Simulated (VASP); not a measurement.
# MoH3 (P6/mmm) in VASP: further runs, part 2 of 2

VASP 6.6.1. The steps go on from the part before.

**3. Relaxation of cell and atoms, PBE**

This run uses another cell than the first one, of 10.05 Å³/atom.

Input file INCAR:

```
ALGO = Normal
EDIFF = 1E-7
EDIFFG = -0.08
ENCUT = 500
GGA = PE
GGA_COMPAT = False
IBRION = 2
ISIF = 3
ISMEAR = 0
LASPH = True
LCHARG = False
LREAL = False
LWAVE = False
NELM = 120
NELMIN = 4
NSW = 36
PREC = Accurate
SIGMA = 0.15
```

Input file KPOINTS:

```
k-points
0
Gamma
  4 4 4
```

Input file POSCAR:

```
MoH3
1.0
    3.6404997500      0.0000000000      0.0000000000
   -1.8202498700      3.1527652600      0.0000000000
    0.0000000000      0.0000000000      3.5020998300
H Mo
3 1
Direct
    0.5000000000      0.0000000000      0.0000000000
    0.0000000000      0.5000000000      0.0000000000
    0.5000000000      0.5000000000      0.0000000000
    0.0000000000      0.0000000000      0.5000000000
```

Potentials or basis: VASP PAW PBE potentials, release 64 (H, Mo_sv).

Started as:

```
cat potpaw_PBE.64/H/POTCAR potpaw_PBE.64/Mo_sv/POTCAR > POTCAR
mpirun -np 1 vasp_std > vasp.out
```

OUTCAR:

```text
EDIFF = 1E-7
   EDIFFG = -0.08
   ENCUT = 500
   GGA = PE
   IBRION = 2
   ISIF = 3
   ISMEAR = 0
   LASPH = True
   LREAL = False
   NELM = 120
   NELMIN = 4
   NSW = 36
   PREC = Accurate

 ion  position               nearest neighbor table
   1  0.500  0.000  0.000-
   2  0.000  0.500  0.000-
   3  0.500  0.500  0.000-
   4  0.000  0.000  0.500-

  LATTYP: Found a hexagonal cell.
 ALAT       =     3.6404997500
 C/A-ratio  =     0.9619832634

  Lattice vectors:

 A1 = (   3.6404997500,   0.0000000000,   0.0000000000)
 A2 = (  -1.8202498700,   3.1527652600,   0.0000000000)
 A3 = (   0.0000000000,   0.0000000000,   3.5020998300)

Analysis of symmetry for initial positions (statically):
=====================================================================
 Subroutine PRICEL returns:
 Original cell was already a primitive cell.

 Routine SETGRP: Setting up the symmetry group for a
 hexagonal supercell.

 Subroutine GETGRP returns: Found 24 space group operations
 (whereof 24 operations were pure point group operations)
 out of a pool of 24 trial point group operations.

The static configuration has the point symmetry D_6h.

Analysis of symmetry for dynamics (positions and initial velocities):
=====================================================================
 Subroutine PRICEL returns:
 Original cell was already a primitive cell.

 Routine SETGRP: Setting up the symmetry group for a
 hexagonal supercell.

 Subroutine GETGRP returns: Found 24 space group operations
 (whereof 24 operations were pure point group operations)
 out of a pool of 24 trial point group operations.

The dynamic configuration has the point symmetry D_6h.

 Subroutine INISYM returns: Found 24 space group operations
 (whereof 24 operations are pure point group operations),
 and found     1 'primitive' translations

----------------------------------------------------------------------------------------

                                     Primitive cell

  volume of cell :      40.1958

[... 91 lines left out ...]
   NUPDOWN=      -1.0000    fix difference up-down
   EMIN   =  10.00;   EMAX   =-10.00  energy-range for DOS
   EFERMI =   0.00;   METHOD = LEGACY
   ISMEAR =     0;   SIGMA  =   0.15  broadening in eV -4-tet -1-fermi 0-gaus
   EFERMI_NEDOS =   21; number of points for ismear=-14 and -15
   IALGO  =     38    algorithm
   IMIX   =      4    mixing-type and parameters
     AMIX     =   0.40;   BMIX     =  1.00
     AMIX_MAG =   1.60;   BMIX_MAG =  1.00
  volume/ion in A,a.u.               =      10.05        67.81
  Fermi-wavevector in a.u.,A,eV,Ry     =   1.228846  2.322182 20.545643  1.510062
  Thomas-Fermi vector in A             =   2.363756
   LORBIT       =      0    0 simple, 1 ext, 2 COOP (PROOUT), +10 PAW based schemes
   GGA     = PE    functional components
   LHFCALC =     F    Hartree Fock is set to
   AEXX    =    0.0000 exact exchange contribution
   IVDW    =     0    specifies the selected vdW correction
   LEPSILON=     F    determine dielectric tensor
   LRPA    =     F    only Hartree local field effects (RPA)
 conjugate gradient relaxation of ions
 non-spin polarized calculation
 Gauss-broadening in eV      SIGMA  =   0.15
  energy-cutoff  :      500.00
  volume of cell :       40.20
 maximum number of plane-waves:      1032
 NGX is ok and might be reduce to    28

--------------------------------------- Ionic step        1  -------------------------------------------

 number of electron      17.0000006 magnetization

 Free energy of the ion-electron system (eV)
  ---------------------------------------------------
  ext. energy  EPLUGINS =         0.00000000
  ---------------------------------------------------
  free energy    TOTEN  =       -15.69632209 eV

  energy without entropy =      -15.67756274  energy(sigma->0) =      -15.68694241

 E-fermi :   3.6699     XC(G=0): -10.2205

 val. band max:        3.6183897188   @ k =   0.0000   0.0000   0.5000
 cond. band min:       3.7185510841   @ k =   0.2500   0.2500   0.0000
 fundamental gap:      0.1001613653
 Fermi energy:         3.6699116965

 k-point     1 :       0.0000    0.0000    0.0000
  band No.  band energies     occupation
      1     -57.5539      2.00000
      2     -31.5172      2.00000
      3     -31.5042      2.00000
      4     -31.5042      2.00000
      5      -4.8745      2.00000
      6       2.1691      2.00000
      7       2.5255      2.00000
      8       2.5255      2.00000
      9       4.5708      0.00000
     10       4.5708      0.00000
     11       8.2037      0.00000
     12       8.2037      0.00000
[... 276 lines left out ...]
--------------------------------------- Ionic step        4  -------------------------------------------

 number of electron      17.0000001 magnetization

 Free energy of the ion-electron system (eV)
  ---------------------------------------------------
  ext. energy  EPLUGINS =         0.00000000
  ---------------------------------------------------
  free energy    TOTEN  =       -18.98096832 eV

  energy without entropy =      -18.96937894  energy(sigma->0) =      -18.97517363

 E-fermi :   9.2452     XC(G=0): -12.7123

 val. band max:        9.2196735586   @ k =   0.2500   0.2500   0.0000
 cond. band min:       9.6485193295   @ k =   0.0000   0.0000   0.2500
 fundamental gap:      0.4288457709
 Fermi energy:         9.2452150873

 k-point     1 :       0.0000    0.0000    0.0000
  band No.  band energies     occupation
      1     -51.5987      2.00000
      2     -25.5050      2.00000
      3     -25.5050      2.00000
      4     -25.1729      2.00000
      5      -3.0927      2.00000
      6       5.9605      2.00000
      7       6.4007      2.00000
      8       6.4007      2.00000
      9      11.7031      0.00000
     10      11.7031      0.00000
     11      17.7259      0.00000
     12      17.7259      0.00000
[... 194 lines left out ...]
  FREE ENERGIE OF THE ION-ELECTRON SYSTEM (eV)
  ---------------------------------------------------
  free  energy   TOTEN  =       -18.9809683236 eV

  energy  without entropy=      -18.9693789434  energy(sigma->0) =      -18.97517363

 reached required accuracy - stopping structural energy minimisation
```

OSZICAR:

```text
N       E                     dE             d eps       ncg     rms          rms(c)
DAV:   1     0.105729675986E+03    0.10573E+03   -0.97816E+03   312   0.123E+03
DAV:   2    -0.146975652084E+02   -0.12043E+03   -0.11713E+03   336   0.327E+02
DAV:   3    -0.177139551811E+02   -0.30164E+01   -0.28879E+01   400   0.481E+01
[... 45 lines left out ...]
DAV:   5    -0.189810234327E+02   -0.19479E-03   -0.74706E-04   296   0.265E-01    0.121E-01
DAV:   6    -0.189809677855E+02    0.55647E-04   -0.29076E-04   292   0.160E-01    0.732E-03
DAV:   7    -0.189809689985E+02   -0.12130E-05   -0.57923E-06   288   0.253E-02    0.652E-03
DAV:   8    -0.189809684001E+02    0.59841E-06   -0.16835E-07   244   0.372E-03    0.142E-03
DAV:   9    -0.189809683236E+02    0.76515E-07   -0.85811E-09   144   0.995E-04
   4 F= -.18980968E+02 E0= -.18975174E+02  d E =-.328465E+01
```

CONTCAR:

```text
MoH3
   1.00000000000000
     3.1508490702416729   -0.0000000007765416   -0.0000000000000000
    -1.5754245314658459    2.7287153351465148   -0.0000000000000000
     0.0000000000000000   -0.0000000000000000    2.7273292172808756
  H               Mo
     3     1
Direct
     0.5000000000000000    0.0000000000000000    0.0000000000000000
     1.0000000000000000    0.5000000000000000    0.0000000000000000
     0.5000000000000000    0.5000000000000000    0.0000000000000000
     0.0000000000000000    0.0000000000000000    0.5000000000000000

  0.00000000E+00  0.00000000E+00  0.00000000E+00
  0.00000000E+00  0.00000000E+00  0.00000000E+00
  0.00000000E+00  0.00000000E+00  0.00000000E+00
  0.00000000E+00  0.00000000E+00  0.00000000E+00
```

Wall time 28 s (1 thread of Intel Xeon 8481C, shared host); peak memory 0.17 GiB.

Results:

| Quantity | Value |
| --- | --- |
| Free energy | -18.9810 eV |
| Relaxed volume | 5.86 Å³/atom |
| Relaxed cell | a = 3.151 Å, b = 3.151 Å, c = 2.727 Å, α = 90.00°, β = 90.00°, γ = 120.00° |
| Space group after relaxing (to 0.1 Å) | P6/mmm (No. 191) |
| Energy gained by relaxing | 821.2 meV/atom |
| Ionic steps | 4 |
| Pressure after relaxing | 1.8 GPa |
| Band gap on the k mesh | zero (an odd number of electrons rules out a gap without spin polarisation) |

The path:
```tsv
step	energy change (eV)	largest force (eV/Å)	pressure (GPa)	volume (Å³)
1	0.0000	0.0000	-36.47	40.20
2	-2.7867	0.0000	-26.70	28.26
3	-3.2717	0.0000	-5.69	24.31
4	-3.2846	0.0000	1.79	23.45
```

Final structure:
```yaml
crystal:
  lattice:
    - [3.15085, 0.00000, 0.00000]
    - [-1.57542, 2.72872, 0.00000]
    - [0.00000, 0.00000, 2.72733]
  atoms:
    - { symbol: H, position: [0.50000, 0.00000, 0.00000] }
    - { symbol: H, position: [0.00000, 0.50000, 0.00000] }
    - { symbol: H, position: [0.50000, 0.50000, 0.00000] }
    - { symbol: Mo, position: [0.00000, 0.00000, 0.50000] }
```

Caveat: the k points lie up to 0.58 Å⁻¹ apart in the final cell, too coarse for converged energies and pressures of a metal; the volume moved by over 15 % at a fixed basis, so the end points are rough; an odd number of electrons without spin polarisation forces a metal; a magnetic or distorted state may lie lower.

**4. Single point, PBE**

Input file INCAR:

```
PREC = Accurate
ENCUT = 500
EDIFF = 1E-6
ISMEAR = 0
SIGMA = 0.15
LREAL = F
LASPH = T
NELM = 120
ALGO = Normal
ISIF = 2
LWAVE = F
LCHARG = F
GGA = PE
NBANDS = 27
GGA_COMPAT = F
```

Input file KPOINTS:

```
Automatic mesh
0
Gamma
  3 3 2
```

Input file POSCAR:

```
MoH3
1.0
    5.7581636046      0.0000000000      0.0000000000
   -2.8790818023      4.9867159607      0.0000000000
    0.0000000000      0.0000000000      4.5071001651
H Mo
6 2
Direct
    0.8482739518      0.1517260482      0.0000000000
    0.8482739518      0.6965479036      0.0000000000
    0.3034520964      0.1517260482      0.0000000000
    0.1517260482      0.8482739518      0.0000000000
    0.1517260482      0.3034520964      0.0000000000
    0.6965479036      0.8482739518      0.0000000000
    0.0000000000      0.0000000000      0.2809864703
    0.0000000000      0.0000000000      0.7190135297
```

Started as:

```
cat potpaw_PBE.64/H/POTCAR potpaw_PBE.64/Mo_sv/POTCAR > POTCAR
mpirun -np 1 vasp_std > vasp.out
```

It took 22 s on 1 thread of Intel Xeon 8481C, shared host; peak memory 0.24 GiB.

The run converged. Its results:

```yaml
Free_energy: -34.7444 eV
Pressure: 0.8 GPa
Largest_force: 0.769 eV/Å
Band_gap_on_the_k_mesh: zero (bands 17 and 18 overlap by 2.00 eV)
```

Forces in eV/Å, atoms in the order of the input:
```
H   -0.024  0.014  0.000
H    0.000 -0.027  0.000
H    0.024  0.014  0.000
H    0.024 -0.014  0.000
H    0.000  0.027  0.000
H   -0.024 -0.014  0.000
Mo   0.000  0.000 -0.769
Mo   0.000  0.000  0.769
```

Stress tensor (GPa, compression positive):
```
0.31 0.00 0.00
0.00 0.31 0.00
0.00 0.00 1.68
```

Levels at points of the mesh, in eV from the Fermi level:
```tsv
k point	band 14	band 15	band 16	band 17	band 18	band 19	band 20	band 21
(0.00, 0.00, 0.00)	-3.18	-0.99	-0.99	1.21	1.21	2.27	2.56	2.86
(0.00, 0.00, 0.50)	-2.44	-2.44	-1.91	-0.77	-0.77	0.88	1.28	3.15
```

Caveat: the k points lie up to 0.70 Å⁻¹ apart, too coarse for converged energies and pressures of a metal.

**5. Overview**

```csv
task,cell,k mesh,gap on the mesh (eV),pressure (GPa)
relaxation of cell and atoms,"relaxed from a = 3.558, b = 3.558, c = 4.271 Å, angles 90.0, 90.0, 120.0°, 4 atoms, atomic positions A",5 × 5 × 3,none,-0.1
relaxation of cell and atoms,"relaxed from a = 3.640, b = 3.640, c = 3.502 Å, angles 90.0, 90.0, 120.0°, 4 atoms, atomic positions A",4 × 4 × 4,none,1.8
single point,"a = 5.758, b = 5.758, c = 4.507 Å, angles 90.0, 90.0, 120.0°, 8 atoms, atomic positions B",3 × 3 × 2,none,0.8
```

Alike in all rows: level PBE; potentials or basis VASP PAW PBE potentials, release 64 (H, Mo_sv); no spin polarisation; cutoff (eV) 500; smearing gaussian 0.15 eV.

Caveats: all runs use coarse meshes; the volume moved by over 15 % at a fixed basis, so the end points are rough (at least some runs); an odd number of electrons without spin polarisation forces a metal (at least some runs); a magnetic or distorted state may lie lower (at least some runs).

Total energies depend on the potentials used, so only differences within one code and one set of settings carry meaning.

The gap in the log of VASP goes by the Fermi energy; the results here count the filled bands.